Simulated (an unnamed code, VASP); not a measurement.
## Two plane-wave programs on SnO2

INCAR

```
SYSTEM = SnO2
PREC = Accurate
ENCUT = 600
EDIFF = 1E-7
ISMEAR = 0
SIGMA = 0.15
LREAL = .False.
LASPH = .True.
NELM = 120
ALGO = Normal
ISIF = 3
LWAVE = .False.
LCHARG = .False.
GGA = PE
IBRION = 2
NSW = 36
EDIFFG = -0.08
GGA_COMPAT = .False.
NELMIN = 4
```

KPOINTS

```
regular mesh
0
Gamma
  4 4 4
  0 0 0
```

POSCAR

```
SnO2
1.0
    0.0000000000      2.8278690800      2.8278690800
    2.8278690800      0.0000000000      2.8278690800
    2.8278690800      2.8278690800      0.0000000000
Sn O
1 2
Direct
    0.5000000000      0.5000000000      0.5000000000
    0.2500000000      0.2500000000      0.2500000000
    0.7500000000      0.7500000000      0.7500000000
```

Input for the unnamed code:

```yaml
crystal:
  lattice:
    - [0.0, 2.82786908, 2.82786908]
    - [2.82786908, 0.0, 2.82786908]
    - [2.82786908, 2.82786908, 0.0]
  atoms:
    - { symbol: Sn, position: [0.5, 0.5, 0.5] }
    - { symbol: O, position: [0.25, 0.25, 0.25] }
    - { symbol: O, position: [0.75, 0.75, 0.75] }
basis:
  ecutwfc: 420
kpoints:
  mp_grid: { grid: [4, 4, 4] }
hamiltonian:
  xc: pbe
scf:
  occupations: { method: gaussian, width: 0.15 }
  lower_state_search: "off"
output:
  forces: true
  stress: true
  eigenvalues: true
relax:
  adjacent_minimum: "off"
  f_tol: 0.08
  max_steps: 16
  cell: { stress_tol: 0.8 }
```

Alike in both runs: task relaxation of cell and atoms; functional PBE; k mesh 4 × 4 × 4; occupations gaussian, width 0.15 eV; no spin polarisation.

```csv
,VASP,unnamed code
version,VASP 6.6.1,unnamed code
potentials or method,"VASP PAW PBE potentials, release 64 (Sn_d, O), cutoff 600 eV","scalar-relativistic, plane waves, PAW"
valence electrons in the cell,26,26
```

The unnamed code gave:

| Item | Value |
| --- | --- |
| gap on the k mesh at the Fermi level, each at its own relaxed structure (eV) | none |
| relaxed volume (Å³/atom) | 11.43 |
| relaxed cell length with the largest relative difference (Å) | 3.646 |

Problem. Estimate VASP's values.

Solution. gap on the k mesh at the Fermi level, each at its own relaxed structure (eV): none; relaxed volume (Å³/atom): 11.40; relaxed cell length with the largest relative difference (Å): 3.644.

A gap of «none» marks a metal or a gap that the smearing closes.

The k mesh is coarse, so the values compare programs but aren't converged. Noted on VASP's run: the volume moved by over 15 %.

Cost of the runs:

|  | unnamed code | VASP |
| --- | --- | --- |
| wall time | 3.9 s | not given |
| run on | 1 thread | 1 core |
| processor | Arm Neoverse V1 | AMD EPYC 9R45 (Zen 5) |
| launch command | `dft run input.yaml --threads 1 --pin off --max-ram 2560MiB --backend cpu --events-out ev --progress --plain --runs-dir out` | `mpirun -np 1 vasp_std > vasp.out` |

Each time is that of a single run on a host shared with other jobs, which can slow it. The unnamed code's time covers its whole relaxation, of 6 steps. The unnamed code was a development build. These times show the scale of the cost.
